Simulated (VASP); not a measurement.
A run of VASP 6.6.1:

The input POSCAR:

```
NiO
1.0
   11.0000000000      0.0000000000      0.0000000000
    0.0000000000      9.3000000000      0.0000000000
    0.0000000000      0.0000000000      3.6070943146
Ni O
2 2
Direct
    0.4073275072      0.5000000000      0.0000000000
    0.5926724928      0.5000000000      0.5000000000
    0.4102365461      0.5000000000      0.5000000000
    0.5897634539      0.5000000000      0.0000000000
```

File INCAR.step1:

```
SYSTEM = NiO
PREC     = Accurate       ! precision mode
ENCUT    = 520            ! plane-wave cutoff, eV
ISMEAR   = 0              ! smearing method
SIGMA    = 0.05           ! smearing width, eV
LREAL    = .False.        ! projectors in reciprocal space
LASPH    = .True.         ! aspherical terms in the spheres
NELM     = 150            ! most SCF steps
ISPIN    = 2              ! spin polarisation
MAGMOM   = 1.84 1.84 0.5 0.5 ! initial moments
LMAXMIX  = 4              ! l up to which the mixer works
NBANDS   = 28             ! bands
GGA      = PE             ! functional
ALGO     = Normal         ! electronic algorithm
EDIFF    = 1E-4           ! SCF threshold, eV
LWAVE    = .True.         ! write WAVECAR
LCHARG   = .False.        ! write CHGCAR
```

The input INCAR.step2:

```
SYSTEM = NiO
PREC     = Accurate       ! precision mode
ENCUT    = 520            ! plane-wave cutoff, eV
EDIFF    = 1E-7           ! SCF threshold, eV
ISMEAR   = 0              ! smearing method
SIGMA    = 0.05           ! smearing width, eV
LREAL    = .False.        ! projectors in reciprocal space
LASPH    = .True.         ! aspherical terms in the spheres
NELM     = 150            ! most SCF steps
ALGO     = Normal         ! electronic algorithm
ISIF     = 2              ! what is computed and relaxed
LWAVE    = .False.        ! write WAVECAR
LCHARG   = .False.        ! write CHGCAR
ISPIN    = 2              ! spin polarisation
MAGMOM   = 1.84 1.84 0.5 0.5 ! initial moments
LORBIT   = 11             ! projections on sites
LMAXMIX  = 4              ! l up to which the mixer works
METAGGA  = R2SCAN         ! meta-GGA
LMIXTAU  = .True.       
NBANDS   = 28             ! bands
ISTART   = 1
```

The input KPOINTS:

```
Automatic mesh
0
Gamma
  1 1 17
  0 0 0
```

Potentials or basis: VASP PAW PBE potentials, release 64 (Ni, O).

Run with:

```console
$ cat potpaw_PBE.64/Ni/POTCAR potpaw_PBE.64/O/POTCAR > POTCAR
$ cp INCAR.step1 INCAR
$ mpirun -np 1 vasp_std > vasp.out
$ cp INCAR.step2 INCAR
$ mpirun -np 1 vasp_std > vasp.out
```

Hardware: 1 thread of Intel(R) Xeon(R) 6975P-C (Granite Rapids), with other jobs on the host.

Q: Estimate the wall time of this run.

A: Run time: 14 min on 1 thread of Intel(R) Xeon(R) 6975P-C (Granite Rapids) (shared host), peak memory 0.75 GiB. Counts: k points 9.
